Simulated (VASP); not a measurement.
Runs of VASP 6.6.1 on ZrO2. The structure is that of space group Fm-3m (No. 225), or close to it. The cells are those of the table. 

```csv
level,spin,cell,k mesh,cutoff (eV),grid for exact exchange (PRECFOCK),share of exact exchange,screening parameter,pressure (GPa),moment (μB)
r2SCAN,"non-collinear, zero start, SOC","a = 3.563 Å, angles 60.0°, 3 atoms",8 × 8 × 8,660,-,-,-,8.3,0.00
r2SCAN,"non-collinear, zero start, SOC","a = 3.527 Å, angles 60.0°, 3 atoms",8 × 8 × 8,660,-,-,-,17.8,0.00
r2SCAN,"non-collinear, zero start, SOC","a = 3.491 Å, angles 60.0°, 3 atoms",8 × 8 × 8,660,-,-,-,(b),0.00
HSE06,off,"a = 3.599 Å, angles 60.0°, 3 atoms",6 × 6 × 6,520,Normal,0.25,0.2079 1/Å,-2.5,-
r2SCAN,"non-collinear, zero start, SOC","a = 3.635 Å, angles 60.0°, 3 atoms",8 × 8 × 8,660,-,-,-,-7.2,0.00
r2SCAN,"non-collinear, zero start, SOC","a = 3.455 Å, angles 60.0°, 3 atoms",8 × 8 × 8,660,-,-,-,(a),0.00
```

Alike in all rows: task single point; potentials or basis VASP PAW PBE potentials, release 64 (Zr_sv, O); smearing gaussian 0.01 eV.

Estimate the missing entries.

(a) 40.8; (b) 28.6.

Caveats: the PAW data sets were made with another functional, which shifts forces and pressure a little; the cell stands under pressure (at least some runs); the cell stands under tension (at least some runs).

Wall times with 3 atoms in the input: r2SCAN single point with spin-orbit coupling (5 runs), 15 to 20 min each on one MPI rank of virtual AMD Turin; HSE06 single point, 37 min on one MPI rank of Intel Xeon 6975P-C (Granite Rapids). Launch command of the longest: `mpirun -np 1 vasp_std > vasp.out`. Each time covers all that its run computed. The hosts were shared with other jobs.
